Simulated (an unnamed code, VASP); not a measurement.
## MgF2 in VASP and in the unnamed code

File INCAR:

```
PREC = Accurate ; ENCUT = 520
EDIFF = 1E-6 ; ISMEAR = -1
SIGMA = 0.02 ; LREAL = False
LASPH = True ; NELM = 100
ALGO = Normal ; ISIF = 2
LWAVE = False ; LCHARG = False
GGA = PE ; NBANDS = 15
```

Contents of KPOINTS:

```
regular mesh
0
Gamma
  10 10 10
```

The input POSCAR:

```
MgF2
1.0
    0.0000000000      2.4613375095      2.4613375095
    2.4098955555      0.0000000000      2.4613375095
    2.4098955555      2.4613375095      0.0000000000
Mg F
1 2
Direct
    0.0000000000      0.0000000000      0.0000000000
    0.2500000000      0.2500000000      0.2500000000
    0.7500000000      0.7500000000      0.7500000000
```

Input for the unnamed code:

```yaml
crystal:
  lattice:
    - [0.0, 2.4613375095, 2.4613375095]
    - [2.4098955555, 0.0, 2.4613375095]
    - [2.4098955555, 2.4613375095, 0.0]
  atoms:
    - { symbol: Mg, position: [0.0, 0.0, 0.0] }
    - { symbol: F, position: [0.25, 0.25, 0.25] }
    - { symbol: F, position: [0.75, 0.75, 0.75] }
kpoints:
  mp_grid: { grid: [10, 10, 10] }
  band_path:
    path:
      - [0.0, 0.0, 0.0]
      - [0.5, 0.0, 0.5]
      - [0.625, 0.25, 0.625]
      - [0.375, 0.375, 0.75]
      - [0.5, 0.5, 0.5]
      - [0.5, 0.25, 0.75]
      - [0.0, 0.5, 0.5]
    npoints: 1
hamiltonian:
  xc: pbe
scf:
  occupations: { method: fermi_dirac, width: 0.02 }
  n_extra_bands: 4
output:
  forces: true
  stress: true
  eigenvalues: true
```

Change from the starting cell: uniaxial_x strain -2.1%.

Alike in both runs: task single point; functional PBE; k mesh 10 × 10 × 10; occupations fermi-dirac, width 0.02 eV; no spin polarisation.

|  | VASP | unnamed code |
| --- | --- | --- |
| version | VASP 6.6.1 | unnamed code |
| potentials or method | VASP PAW PBE potentials, release 64 (Mg, F) | plane waves, PAW |
| plane-wave cutoff (eV) | 520 | 420 |
| valence electrons in the cell | 16 | 24 |

VASP gave:

```
gap on the k mesh at the Fermi level (eV)                     : 6.48
pressure (GPa)                                                : 7.1
traceless stress, the component that is largest in VASP (GPa) : 3.90
```

Task: Estimate the unnamed code's values.

Result: gap on the k mesh at the Fermi level (eV): 6.52; pressure (GPa): 8.1; traceless stress, the component that is largest in VASP (GPa): 3.87.

With one functional, cell and mesh, what is left measures potentials, basis and numerics. VASP's potentials hold 16 valence electrons a cell and the unnamed code's 24, so a difference there can come from the potentials and not from the codes.

How long it took:

- unnamed code: 2.3 s of wall time on 4 threads (processor not recorded), started by `dft run input.yaml --threads 4 --pin off --max-ram 3686MiB --backend cpu --events-out ev --progress --plain --runs-dir out`.

Each run was timed once on a shared host, so it is rough. A time includes anything else that the run computed. The unnamed code was a development build.
